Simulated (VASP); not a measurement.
# Al2O3 (P1) in VASP: notebook, part 2 of 2

VASP 6.6.1. Earlier steps stand in the parts before.

## Step 3: Single point, LDA

INCAR reads:

```
SYSTEM = Al2O3
PREC = Accurate
ENCUT = 520
EDIFF = 1E-7
ISMEAR = 0
SIGMA = 0.01
LREAL = .FALSE.
LASPH = .TRUE.
NELM = 60
ALGO = Normal
ISIF = 2
LWAVE = .FALSE.
LCHARG = .FALSE.
GGA = CA
NBANDS = 20
```

KPOINTS reads:

```
Automatic mesh
0
G
  3 3 1
  0 0 0
```

POSCAR reads:

```
Al2O3
1.0
    2.8464729471     -0.0056034108     -0.0009081737
   -1.4280741434      2.4706091043      0.0007887397
   -0.0029426259      0.0012470289      9.2532119487
Al O
2 3
Direct
    0.0177216797      0.0231122688      0.1473915972
    0.0017713574     -0.0046404282      0.8519464027
    0.3491056651      0.6877763802      0.2181407563
    0.6688186358      0.3416284457     -0.0005123077
    0.3341123539      0.6625216969      0.7812076784
```

Potentials or basis: VASP PAW LDA potentials, release 64 (Al, O).

Launch:

```
> cat potpaw_LDA.64/Al/POTCAR potpaw_LDA.64/O/POTCAR > POTCAR
> mpirun -np 1 vasp_std > vasp.out
```

OUTCAR:

```text
SYSTEM = Al2O3
   PREC = Accurate
   ENCUT = 520
   EDIFF = 1E-7
   ISMEAR = 0
   LREAL = .FALSE.
   LASPH = .TRUE.
   NELM = 60
   ISIF = 2
   GGA = CA

 ion  position               nearest neighbor table
   1  0.018  0.023  0.147-   3 1.77   3 1.77   3 1.77   4 2.11   4 2.14   4 2.17   2 2.73
   2  0.002  0.995  0.852-   5 1.77   5 1.77   5 1.77   4 2.11   4 2.14   4 2.16   1 2.73
   3  0.349  0.688  0.218-   1 1.77   1 1.77   1 1.77
   4  0.669  0.342  0.999-   1 2.11   2 2.11   2 2.14   1 2.14   2 2.16   1 2.17
   5  0.334  0.663  0.781-   2 1.77   2 1.77   2 1.77

  LATTYP: Found a triclinic cell.
 ALAT       =     2.8464786073
 B/A-ratio  =     0.9991151706
 C/A-ratio  =     3.2507577879
 COS(alpha) =     0.0000837913
 COS(beta)  =     0.0006373276
 COS(gamma) =     0.4970335645

  Lattice vectors:

 A1 = (  -2.8464729471,   0.0056034108,   0.0009081737)
 A2 = (  -1.4183988037,  -2.4650056935,   0.0001194340)
 A3 = (  -0.0029426259,   0.0012470289,   9.2532119487)

Analysis of symmetry for initial positions (statically):
=====================================================================
 Subroutine PRICEL returns:
 Original cell was already a primitive cell.

 Routine SETGRP: Setting up the symmetry group for a
 triclinic supercell.

 Subroutine GETGRP returns: Found  1 space group operations
 (whereof  1 operations were pure point group operations)
 out of a pool of  2 trial point group operations.

The static configuration has the point symmetry C_1 .

Analysis of symmetry for dynamics (positions and initial velocities):
=====================================================================
 Subroutine PRICEL returns:
 Original cell was already a primitive cell.

[... 109 lines left out ...]
   EFERMI_NEDOS =   21; number of points for ismear=-14 and -15
   IALGO  =     38    algorithm
   IMIX   =      4    mixing-type and parameters
     AMIX     =   0.40;   BMIX     =  1.00
     AMIX_MAG =   1.60;   BMIX_MAG =  1.00
  volume/ion in A,a.u.               =      13.00        87.73
  Fermi-wavevector in a.u.,A,eV,Ry     =   1.174471  2.219428 18.767626  1.379382
  Thomas-Fermi vector in A             =   2.310867
   LORBIT       =      0    0 simple, 1 ext, 2 COOP (PROOUT), +10 PAW based schemes
   GGA     = CA    functional components
   LHFCALC =     F    Hartree Fock is set to
   AEXX    =    0.0000 exact exchange contribution
   IVDW    =     0    specifies the selected vdW correction
   LEPSILON=     F    determine dielectric tensor
   LRPA    =     F    only Hartree local field effects (RPA)
 non-spin polarized calculation
 Gauss-broadening in eV      SIGMA  =   0.01
  energy-cutoff  :      520.00
  volume of cell :       65.00
 maximum number of plane-waves:      1763
 NGX is ok and might be reduce to    24
   NGX = 11   NGY = 11   NGZ = 35

 number of electron      24.0000003 magnetization

 Free energy of the ion-electron system (eV)
  ---------------------------------------------------
  ext. energy  EPLUGINS =         0.00000000
  ---------------------------------------------------
  free energy    TOTEN  =       -39.99750750 eV

  energy without entropy =      -39.99750750  energy(sigma->0) =      -39.99750750

 E-fermi :   0.9083     XC(G=0):  -8.9821

 val. band max:        0.8354886218   @ k =   0.3333   0.3333  -0.0000
 cond. band min:       5.9203617725   @ k =   0.0000   0.0000   0.0000
 fundamental gap:      5.0848731506
 Fermi energy:         0.9083293464

 k-point     1 :       0.0000    0.0000    0.0000
  band No.  band energies     occupation
      1     -18.0113      2.00000
      2     -16.7777      2.00000
      3     -15.4549      2.00000
      4      -4.3148      2.00000
      5      -1.3181      2.00000
      6      -0.7965      2.00000
[... 104 lines left out ...]
     19      13.7835      0.00000
     20      14.7447      0.00000

------------------------ aborting loop because EDIFF is reached ----------------------------------------

  FORCE on cell =-STRESS in cart. coord.  units (eV):
  Direction    XX          YY          ZZ          XY          YZ          ZX
  --------------------------------------------------------------------------------------
  -------------------------------------------------------------------------------------
  Total        0.2770918      0.2903680      0.2381005     -0.0579598     -0.0088021     -0.0026310
  in kB        6.8300704      7.1573164      5.8689675     -1.4286594     -0.2169631     -0.0648525
  external PRESSURE =       6.6187848 kB  Pullay stress =       0.0000000 kB

 VOLUME and BASIS-vectors are now :
 -----------------------------------------------------------------------------
  energy-cutoff  :      520.00
  volume of cell :       65.00
      direct lattice vectors                 reciprocal lattice vectors
     2.846472947 -0.005603411 -0.000908174     0.351712193  0.203298458  0.000084450
    -1.428074143  2.470609104  0.000788740     0.000797676  0.405219580 -0.000054357
    -0.002942626  0.001247029  9.253211949     0.000034451 -0.000014588  0.108070595

 POSITION                                       TOTAL-FORCE (eV/Angst)
 -----------------------------------------------------------------------------------
      0.01700      0.05719      1.36385         0.008994     -0.018560     -0.029291
     -1.41891      2.46020      7.88402         0.006067     -0.013686      0.011225
      0.01088      1.69754      2.01873        -0.020838      0.020184      0.085418
      1.41296      0.84153      9.24813         0.023713     -0.009757      0.029023
      0.00261      1.63593      7.22890        -0.017936      0.021818     -0.096376
 -----------------------------------------------------------------------------------
    total drift:                                0.000057      0.000305      0.000099

  FREE ENERGIE OF THE ION-ELECTRON SYSTEM (eV)
  ---------------------------------------------------
  free  energy   TOTEN  =       -39.9975074989 eV

  energy  without entropy=      -39.9975074989  energy(sigma->0) =      -39.99750750
```

Run time: 5 s. Hardware: 1 thread of Intel Xeon 6975P-C (Granite Rapids), shared host; peak memory 0.15 GiB.

What came out:

```yaml
Free_energy: -39.9975 eV
Pressure: 0.7 GPa
Largest_force: 0.100 eV/Å
Band_gap_on_the_k_mesh: 5.08 eV, indirect (least direct gap 5.36 eV)
```

Forces in eV/Å, atoms in the order of the input:
```
Al   0.009 -0.019 -0.029
Al   0.006 -0.014  0.011
O   -0.021  0.020  0.085
O    0.024 -0.010  0.029
O   -0.018  0.022 -0.096
```

Stress tensor (GPa, compression positive):
```
 0.68 -0.14 -0.01
-0.14  0.72 -0.02
-0.01 -0.02  0.59
```

Caveat: the k points lie up to 0.85 Å⁻¹ apart. A k mesh can miss the band edges.

## Step 4: Single point, LDA

This run uses another cell than the first one, of 12.99 Å³/atom, 0.998 times its volume.

INCAR reads:

```
PREC     = Accurate       # precision mode
ENCUT    = 520            # plane-wave cutoff, eV
EDIFF    = 1E-7           # SCF threshold, eV
ISMEAR   = 0              # smearing method
SIGMA    = 0.01           # smearing width, eV
LREAL    = False          # projectors in reciprocal space
LASPH    = True           # aspherical terms in the spheres
NELM     = 100            # most SCF steps
ALGO     = Normal         # electronic algorithm
ISIF     = 2              # what is computed and relaxed
LWAVE    = False          # write WAVECAR
LCHARG   = False          # write CHGCAR
GGA      = CA             # functional
NBANDS   = 20             # bands
```

KPOINTS reads:

```
regular mesh
0
Gamma
  3 3 1
```

POSCAR reads:

```
Al2O3
1.0
    2.8457586888     -0.0059141154     -0.0009047871
   -1.4279855376      2.4700032794      0.0007896165
   -0.0029326293      0.0012567789      9.2541702317
Al O
2 3
Direct
    0.0176506727      0.0230711589      0.1474131172
    0.0017230864     -0.0046211556      0.8519381116
    0.3490822952      0.6878749790      0.2181471957
    0.6690058346      0.3414974890     -0.0004123145
    0.3340677966      0.6625758875      0.7810880278
```

Launch:

```
> cat potpaw_LDA.64/Al/POTCAR potpaw_LDA.64/O/POTCAR > POTCAR
> mpirun -np 1 vasp_std > vasp.out
```

It took 4.8 s on 1 thread of Intel Xeon 6975P-C (Granite Rapids), shared host; peak memory 0.15 GiB.

Results (log left out):

```yaml
Free_energy: -39.9975 eV
Pressure: 0.7 GPa
Largest_force: 0.097 eV/Å
Band_gap_on_the_k_mesh: 5.09 eV, indirect (least direct gap 5.36 eV)
```

Forces on the atoms (eV/Å):
```
Al   0.011 -0.013 -0.034
Al   0.009 -0.013  0.012
O   -0.020  0.013  0.094
O    0.018 -0.006  0.010
O   -0.017  0.020 -0.082
```

Stress tensor (GPa, compression positive):
```
 0.79 -0.09 -0.01
-0.09  0.83 -0.03
-0.01 -0.03  0.54
```

Levels at points of the mesh, in eV from the valence-band top:
| k point | band 10 | band 11 | band 12 | band 13 | band 14 | band 15 |
| --- | --- | --- | --- | --- | --- | --- |
| (0.00, 0.00, 0.00) | -0.64 | -0.59 | -0.27 | 5.09 | 7.50 | 8.11 |

Caveat: the k points lie up to 0.85 Å⁻¹ apart. LDA gaps usually lie below the measured ones, often by a third to a half.

## Step 5: Summary

```csv
cell,gap on the mesh (eV),pressure (GPa),largest force (eV/Å)
"a = 2.849, b = 2.856, c = 9.254 Å, angles 90.0, 90.0, 120.1°, 5 atoms",5.05,0.2,0.09
"a = 2.846, b = 2.854, c = 9.253 Å, angles 90.0, 90.0, 120.1°, 5 atoms",5.08,0.7,0.10
"a = 2.846, b = 2.853, c = 9.254 Å, angles 90.0, 90.0, 120.2°, 5 atoms",5.09,0.7,0.10
```

Alike in all rows: task single point; level LDA; potentials or basis VASP PAW LDA potentials, release 64 (Al, O); no spin polarisation; k mesh 3 × 3 × 1; cutoff (eV) 520; smearing gaussian 0.01 eV.

Caveats: all runs use coarse meshes.

Absolute energies hang on the potentials; compare differences alone.
